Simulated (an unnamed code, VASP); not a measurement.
Two plane-wave programs on SiC

```
CELL_PARAMETERS angstrom
2.92343 0.00000 0.00000
-1.46172 2.53177 0.00000
0.00000 0.00000 4.79873
ATOMIC_POSITIONS crystal
Si 0.33333 0.66667 0.49970
Si 0.66667 0.33333 0.99970
C 0.33333 0.66667 0.87530
C 0.66667 0.33333 0.37530
```

Change from the starting cell: hydrostatic strain -4.9%.

Alike in both runs: task single point; functional PBE; k mesh 12 × 12 × 6; occupations fermi-dirac, width 0.02 eV; no spin polarisation.

|  | VASP | unnamed code |
| --- | --- | --- |
| version | VASP 6.6.1 | unnamed code |
| potentials or method | VASP PAW PBE potentials, release 64 (Si, C) | plane waves, PAW |
| plane-wave cutoff (eV) | 520 | 420 |
| valence electrons in the cell | 16 | 16 |

VASP gave:

| Property | Result |
| --- | --- |
| gap on the k mesh at the Fermi level (eV) | 1.97 |
| pressure (GPa) | 49.4 |
| traceless stress, the component that is largest in VASP (GPa) | -0.82 |
| rms of the force components (eV/Å) | 0.004 |

Q: Estimate the unnamed code's values.

A: gap on the k mesh at the Fermi level (eV): 1.98; pressure (GPa): 49.6; traceless stress, the component that is largest in VASP (GPa): -0.82; rms of the force components (eV/Å): 0.004.

Atom by atom the forces differ by 0.000 eV/Å (rms over components). Both programs put the cell under a high pressure, so it lies far from rest at this level. With one functional, cell and mesh, what is left measures potentials, basis and numerics.

Cost of the runs:

- unnamed code: 1.2 s of wall time on 4 threads of an Arm Neoverse V2, started by `dft run input.yaml --threads 4 --pin off --max-ram 5529MiB --backend cpu --events-out ev --progress --plain --runs-dir out`.

Each run was timed once on a host shared with other jobs, which can slow it. A time includes anything else that the run computed. The unnamed code was a development build. These times show the scale of the cost.
